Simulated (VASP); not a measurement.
# CaMg (P6_3/mmc) in VASP: further runs

Runs on CaMg. Level: LDA. Tasks: relaxation of cell and atoms, single point.

Program: VASP 6.6.1. These are calculated values, not measurements. Logs are shortened: lines on timing, memory, paths and dates and some standing lists are left out, and cuts for length are marked.

### Step 1. The cell of the first run

It takes space group P6_3/mmc (No. 194, hexagonal). Conventional cell: a = 4.460 Å, b = 4.460 Å, c = 7.136 Å, α = 90.00°, β = 90.00°, γ = 120.00°. Ca (site symmetry -3m) has 6 Mg at 3.13 Å and 2 Ca at 3.57 Å within 4.1 Å. Within 4.1 Å of Mg (site symmetry -6m2) lie 6 Ca at 3.13 Å.

### Step 2. Relaxation of cell and atoms, LDA

The input, INCAR:

```
SYSTEM = CaMg
PREC     = Accurate       ! precision mode
ENCUT    = 600            ! plane-wave cutoff, eV
EDIFF    = 1E-7           ! SCF threshold, eV
ISMEAR   = 0              ! smearing method
SIGMA    = 0.1            ! smearing width, eV
LREAL    = .FALSE.        ! projectors in reciprocal space
LASPH    = .TRUE.         ! aspherical terms in the spheres
NELM     = 120            ! most SCF steps
ALGO     = Normal         ! electronic algorithm
ISIF     = 3              ! what is computed and relaxed
LWAVE    = .FALSE.        ! write WAVECAR
LCHARG   = .FALSE.        ! write CHGCAR
IBRION   = 2              ! ionic algorithm
NSW      = 80             ! ionic steps
EDIFFG   = -0.01          ! ionic threshold
GGA_COMPAT= .FALSE.      
NELMIN   = 4
```

The input, KPOINTS:

```
regular mesh
0
G
  5 5 3
  0 0 0
```

The input, POSCAR:

```
CaMg
1.0
    4.4600000000      0.0000000000      0.0000000000
   -2.2300000000      3.8624733009      0.0000000000
    0.0000000000      0.0000000000      7.1360000000
Ca Mg
2 2
Direct
    0.0000000000      0.0000000000      0.0000000000
    0.0000000000      0.0000000000      0.5000000000
    0.3333333333      0.6666666667      0.2500000000
    0.6666666667      0.3333333333      0.7500000000
```

Potentials or basis: VASP PAW LDA potentials, release 64 (Ca_sv, Mg).

The run is started by

```
$ cat potpaw_LDA.64/Ca_sv/POTCAR potpaw_LDA.64/Mg/POTCAR > POTCAR
$ mpirun -np 1 vasp_std > vasp.out
```

OUTCAR:

```text
SYSTEM = CaMg
   PREC = Accurate
   ENCUT = 600
   EDIFF = 1E-7
   ISMEAR = 0
   LREAL = .FALSE.
   LASPH = .TRUE.
   NELM = 120
   ISIF = 3
   IBRION = 2
   NSW = 80
   EDIFFG = -0.01
   NELMIN = 4

 ion  position               nearest neighbor table
   1  0.000  0.000  0.000-   3 3.13   4 3.13   4 3.13   3 3.13   4 3.13   3 3.13
   2  0.000  0.000  0.500-   3 3.13   4 3.13   4 3.13   3 3.13   4 3.13   3 3.13
   3  0.333  0.667  0.250-   1 3.13   2 3.13   1 3.13   2 3.13   1 3.13   2 3.13
   4  0.667  0.333  0.750-   1 3.13   2 3.13   1 3.13   2 3.13   1 3.13   2 3.13

  LATTYP: Found a hexagonal cell.
 ALAT       =     4.4600000000
 C/A-ratio  =     1.6000000000

  Lattice vectors:

 A1 = (   4.4600000000,   0.0000000000,   0.0000000000)
 A2 = (  -2.2300000000,   3.8624733009,   0.0000000000)
 A3 = (   0.0000000000,   0.0000000000,   7.1360000000)

Analysis of symmetry for initial positions (statically):
=====================================================================
 Subroutine PRICEL returns:
 Original cell was already a primitive cell.

 Routine SETGRP: Setting up the symmetry group for a
 hexagonal supercell.

 Subroutine GETGRP returns: Found 24 space group operations
 (whereof 12 operations were pure point group operations)
 out of a pool of 24 trial point group operations.

The static configuration has the point symmetry D_3d.
 The point group associated with its full space group is D_6h.

Analysis of symmetry for dynamics (positions and initial velocities):
=====================================================================
 Subroutine PRICEL returns:
 Original cell was already a primitive cell.

 Routine SETGRP: Setting up the symmetry group for a
 hexagonal supercell.

 Subroutine GETGRP returns: Found 24 space group operations
 (whereof 12 operations were pure point group operations)
 out of a pool of 24 trial point group operations.

The dynamic configuration has the point symmetry D_3d.
 The point group associated with its full space group is D_6h.

 Subroutine INISYM returns: Found 24 space group operations
 (whereof 12 operations are pure point group operations),
 and found     1 'primitive' translations

----------------------------------------------------------------------------------------

                                     Primitive cell

  volume of cell :     122.9292

  direct lattice vectors                    reciprocal lattice vectors
     4.460000000  0.000000000  0.000000000     0.224215247  0.129450733  0.000000000
    -2.230000000  3.862473301  0.000000000     0.000000000  0.258901466  0.000000000
     0.000000000  0.000000000  7.136000000     0.000000000  0.000000000  0.140134529

  length of vectors
     4.460000000  4.460000000  7.136000000     0.258901466  0.258901466  0.140134529

  position of ions in fractional coordinates (direct lattice)
     0.000000000  0.000000000  0.000000000
     0.000000000  0.000000000  0.500000000
     0.333333333  0.666666667  0.250000000
     0.666666667  0.333333333  0.750000000

  ion indices of the primitive-cell ions
   primitive index   ion index
                 1           1
                 2           2
                 3           3
                 4           4

----------------------------------------------------------------------------------------

 KPOINTS: regular mesh

Automatic generation of k-mesh.
 Grid dimensions read from file:
 generate k-points for:    5    5    3

 Generating k-lattice:

  Cartesian coordinates                     Fractional coordinates (reciprocal lattice)
     0.044843049  0.025890147  0.000000000     0.200000000  0.000000000  0.000000000
     0.000000000  0.051780293  0.000000000     0.000000000  0.200000000  0.000000000
     0.000000000  0.000000000  0.046711510     0.000000000  0.000000000  0.333333333

  Length of vectors
     0.051780293  0.051780293  0.046711510

  Shift w.r.t. Gamma in fractional coordinates (k-lattice)
     0.000000000  0.000000000  0.000000000

 Subroutine IBZKPT returns following result:
 ===========================================

 Found     10 irreducible k-points:

 Following reciprocal coordinates:
            Coordinates               Weight
  0.000000  0.000000  0.000000      1.000000
  0.200000  0.000000  0.000000      6.000000
  0.400000 -0.000000  0.000000      6.000000
  0.200000  0.200000  0.000000      6.000000
  0.400000  0.200000  0.000000      6.000000
  0.000000  0.000000  0.333333      2.000000
  0.200000  0.000000  0.333333     12.000000
  0.400000 -0.000000  0.333333     12.000000
  0.200000  0.200000  0.333333     12.000000
  0.400000  0.200000  0.333333     12.000000
   k-points           NKPTS =     10   k-points in BZ     NKDIM =     10   number of bands    NBANDS=     16
   number of dos      NEDOS =    301   number of ions     NIONS =      4
   total plane-waves  NPLWV =  77760
   dimension x,y,z NGX =    36 NGY =   36 NGZ =   60
   dimension x,y,z NGXF=    72 NGYF=   72 NGZF=  120
   ions per type =               2   2
   NGX,Y,Z   is equivalent  to a cutoff of  13.42, 13.42, 13.98 a.u.
   NGXF,Y,Z  is equivalent  to a cutoff of  26.84, 26.84, 27.96 a.u.
 SYSTEM =  CaMg
   PREC   = accura    normal or accurate (medium, high low for compatibility)
   ISTART =      0    job   : 0-new  1-cont  2-samecut
   ICHARG =      2    charge: 1-file 2-atom 10-const
   ISPIN  =      1    spin polarized calculation?
   LNONCOLLINEAR =      F non collinear calculations
   LSORBIT =      F    spin-orbit coupling
   LASPH  =      T    aspherical Exc in radial PAW
   ENCUT  =  600.0 eV  44.10 Ry    6.64 a.u.   8.91  8.91 14.25*2*pi/ulx,y,z
   NELM   =    120;   NELMIN=  4; NELMDL= -5     # of ELM steps
   EDIFF  = 0.1E-06   stopping-criterion for ELM
   LREAL  =      F    real-space projection
   EDIFFG = -.1E-01   stopping-criterion for IOM
   NSW    =     80    number of steps for IOM
   IBRION =      2    ionic relax: 0-MD 1-quasi-New 2-CG
   NFREE  =      1    steps in history (QN), initial steepest desc. (CG)
   ISIF   =      3    stress and relaxation
   ISYM   =      2    0-nonsym 1-usesym 2-fastsym
   POTIM  = 0.5000    time-step for ionic-motion
   TEBEG  =    0.0;   TEEND  =   0.0 temperature during run
   PSTRESS=    0.0 pullay stress
   NELECT =      24.0000    total number of electrons
   NUPDOWN=      -1.0000    fix difference up-down
   EMIN   =  10.00;   EMAX   =-10.00  energy-range for DOS
   EFERMI =   0.00;   METHOD = LEGACY
   ISMEAR =     0;   SIGMA  =   0.10  broadening in eV -4-tet -1-fermi 0-gaus
   EFERMI_NEDOS =   21; number of points for ismear=-14 and -15
   IALGO  =     38    algorithm
   IMIX   =      4    mixing-type and parameters
     AMIX     =   0.40;   BMIX     =  1.00
     AMIX_MAG =   1.60;   BMIX_MAG =  1.00
  volume/ion in A,a.u.               =      30.73       207.39
  Fermi-wavevector in a.u.,A,eV,Ry     =   0.949715  1.794702 12.271904  0.901959
  Thomas-Fermi vector in A             =   2.078024
   LORBIT       =      0    0 simple, 1 ext, 2 COOP (PROOUT), +10 PAW based schemes
   GGA     = CA    functional components
   LHFCALC =     F    Hartree Fock is set to
   AEXX    =    0.0000 exact exchange contribution
   IVDW    =     0    specifies the selected vdW correction
   LEPSILON=     F    determine dielectric tensor
   LRPA    =     F    only Hartree local field effects (RPA)
 conjugate gradient relaxation of ions
 non-spin polarized calculation
 Gauss-broadening in eV      SIGMA  =   0.10
  energy-cutoff  :      600.00
  volume of cell :      122.93
 maximum number of plane-waves:      4127
 NGX is ok and might be reduce to    36

--------------------------------------- Ionic step        1  -------------------------------------------

 number of electron      23.9999995 magnetization

 Free energy of the ion-electron system (eV)
  ---------------------------------------------------
  ext. energy  EPLUGINS =         0.00000000
  ---------------------------------------------------
  free energy    TOTEN  =        -6.72053871 eV

  energy without entropy =       -6.71121216  energy(sigma->0) =       -6.71587544

------------------------ aborting loop because EDIFF is reached ----------------------------------------

  FORCE on cell =-STRESS in cart. coord.  units (eV):
  Direction    XX          YY          ZZ          XY          YZ          ZX
  --------------------------------------------------------------------------------------
  -------------------------------------------------------------------------------------
  Total        1.3743290      1.3743290      4.3205064      0.0000000      0.0000000      0.0000000
  in kB       17.9120834     17.9120834     56.3105851      0.0000000      0.0000000      0.0000000
  external PRESSURE =      30.7115840 kB  Pullay stress =       0.0000000 kB
[... 95 lines left out ...]
  FREE ENERGIE OF THE ION-ELECTRON SYSTEM (eV)
  ---------------------------------------------------
  free  energy   TOTEN  =        -6.9366739230 eV

  energy  without entropy=       -6.9258475791  energy(sigma->0) =       -6.93126075

[... ionic steps 4 to 14 ...]

--------------------------------------- Ionic step       15  -------------------------------------------

 number of electron      24.0000011 magnetization

------------------------ aborting loop because EDIFF is reached ----------------------------------------

  FORCE on cell =-STRESS in cart. coord.  units (eV):
  Direction    XX          YY          ZZ          XY          YZ          ZX
  --------------------------------------------------------------------------------------
  -------------------------------------------------------------------------------------
  Total        0.8787685      0.8787685      0.8143234      0.0000000     -0.0000000      0.0000000
  in kB       12.3412536     12.3412536     11.4361996      0.0000000     -0.0000000      0.0000000
  external PRESSURE =      12.0395689 kB  Pullay stress =       0.0000000 kB
[... 61 lines left out ...]
  energy  without entropy=       -7.9783989965  energy(sigma->0) =       -7.98401217

--------------------------------------- Ionic step       17  -------------------------------------------

 number of electron      24.0000012 magnetization

 Free energy of the ion-electron system (eV)
  ---------------------------------------------------
  ext. energy  EPLUGINS =         0.00000000
  ---------------------------------------------------
  free energy    TOTEN  =        -8.00204006 eV

  energy without entropy =       -7.99186794  energy(sigma->0) =       -7.99695400

 E-fermi :   2.2502     XC(G=0):  -8.5207

 val. band max:        2.2093566731   @ k =   0.2000   0.0000   0.0000
 cond. band min:       2.2994926467   @ k =   0.4000   0.2000   0.0000
 fundamental gap:      0.0901359736
 Fermi energy:         2.2501944701

 k-point     1 :       0.0000    0.0000    0.0000
  band No.  band energies     occupation
      1     -38.7322      2.00000
      2     -38.7321      2.00000
      3     -20.0466      2.00000
      4     -20.0428      2.00000
      5     -19.9179      2.00000
      6     -19.9179      2.00000
[... 8 lines left out ...]
     15       4.9373      0.00000
     16       4.9373      0.00000
[... 200 lines left out ...]
  FREE ENERGIE OF THE ION-ELECTRON SYSTEM (eV)
  ---------------------------------------------------
  free  energy   TOTEN  =        -8.0020400580 eV

  energy  without entropy=       -7.9918679396  energy(sigma->0) =       -7.99695400

 reached required accuracy - stopping structural energy minimisation
```

Wall time 6.4 min (1 thread of Intel Xeon 8481C, shared host); peak memory 0.23 GiB.

Results:

```
Free energy                           : -8.0020 eV
Relaxed volume                        : 29.88 Å³/atom
Relaxed cell                          : a = 3.563 Å, b = 3.563 Å, c = 10.874 Å, α = 90.00°, β = 90.00°, γ = 120.00°
Space group after relaxing (to 0.1 Å) : P6_3/mmc (No. 194)
Energy gained by relaxing             : 320.4 meV/atom
Ionic steps                           : 17
Pressure after relaxing               : 0.0 GPa
Band gap on the k mesh                : zero (bands 12 and 13 overlap by 0.39 eV)
```

The path:
```
step  energy change (eV)  largest force (eV/Å)  pressure (GPa)  volume (Å³)
   1              0.0000                0.0000            3.07       122.93
   2             -0.1851                0.0000            0.79       133.66
   3             -0.2161                0.0000           -0.95       145.47
   4             -0.2222                0.0000           -0.54       142.25
   5             -0.2540                0.0000           -0.49       141.02
   6             -0.3449                0.0000           -0.32       136.97
   7             -0.6821                0.0000            0.56       127.37
   8             -1.0762                0.0000            4.56       103.64
   9             -1.1381                0.0000            3.47       107.64
  10             -1.1209                0.0000            3.94       105.88
  11             -1.1341                0.0000            3.81       106.01
  12             -1.1494                0.0000            3.43       106.32
  13             -1.1656                0.0000            3.18       107.09
  14             -1.2075                0.0000            2.47       109.39
  15             -1.2620                0.0000            1.20       114.08
  16             -1.2691                0.0000           -0.82       123.83
  17             -1.2815                0.0000           -0.02       119.53
```

Final structure:
```cif
data_structure
_symmetry_space_group_name_H-M 'P 1'
_symmetry_Int_Tables_number 1
_cell_length_a 3.5628
_cell_length_b 3.5628
_cell_length_c 10.8735
_cell_angle_alpha 90.000
_cell_angle_beta 90.000
_cell_angle_gamma 120.000
_cell_volume 119.53
loop_
_atom_site_label
_atom_site_type_symbol
_atom_site_fract_x
_atom_site_fract_y
_atom_site_fract_z
_atom_site_occupancy
Ca1 Ca 0.00000 0.00000 0.00000 1
Ca2 Ca 0.00000 0.00000 0.50000 1
Mg1 Mg 0.33333 0.66667 0.25000 1
Mg2 Mg 0.66667 0.33333 0.75000 1
```

Caveat: a cell axis changed by over 15 % at a fixed basis, so the end point is rough.

### Step 3. Single point, LDA

This run uses another cell than the first one, of 30.09 Å³/atom.

The input, INCAR:

```
SYSTEM = CaMg
  PREC = Accurate
  ENCUT = 600
  EDIFF = 1E-6
  ISMEAR = 0
  SIGMA = 0.1
  LREAL = .FALSE.
  LASPH = .TRUE.
  NELM = 120
  ALGO = Normal
  ISIF = 2
  LWAVE = .FALSE.
  LCHARG = .FALSE.
  NBANDS = 20
  GGA_COMPAT = .FALSE.
```

The input, KPOINTS:

```
regular mesh
0
G
  7 7 2
  0 0 0
```

The input, POSCAR:

```
CaMg
1.0
    3.5364613710      0.0000000000      0.0000000000
   -1.7682306855      3.0626653868      0.0000000000
    0.0000000000      0.0000000000     11.1139253775
Ca Mg
2 2
Direct
    0.0000000000      0.0000000000      0.0000000000
    0.0000000000      0.0000000000      0.5000000000
    0.3333333333      0.6666666667      0.2500000000
    0.6666666667      0.3333333333      0.7500000000
```

Potentials or basis: VASP PAW LDA potentials, release 64 (Ca_sv, Mg).

The run is started by

```
$ cat potpaw_LDA.64/Ca_sv/POTCAR potpaw_LDA.64/Mg/POTCAR > POTCAR
$ mpirun -np 1 vasp_std > vasp.out
```

Run time: 51 s. Hardware: 1 thread of Intel Xeon (Emerald Rapids), shared host; peak memory 0.23 GiB.

Results (log left out):

```
Free energy            : -7.9118 eV
Pressure               : -0.2 GPa
Band gap on the k mesh : zero (bands 12 and 13 overlap by 0.56 eV)
```

Stress tensor (GPa, compression positive):
```
-0.15  0.00  0.00
 0.00 -0.15  0.00
 0.00  0.00 -0.24
```

Levels at points of the mesh, in eV from the Fermi level:
| k point | band 9 | band 10 | band 11 | band 12 | band 13 | band 14 | band 15 | band 16 |
| --- | --- | --- | --- | --- | --- | --- | --- | --- |
| (0.00, 0.00, 0.00) | -5.43 | -4.50 | -3.57 | -1.01 | -0.45 | 1.36 | 2.60 | 2.60 |
| (0.00, 0.00, 0.50) | -5.11 | -5.11 | -2.46 | -2.46 | 0.78 | 0.78 | 2.62 | 2.62 |

The gap in the log of VASP goes by the Fermi energy; the results here count the filled bands.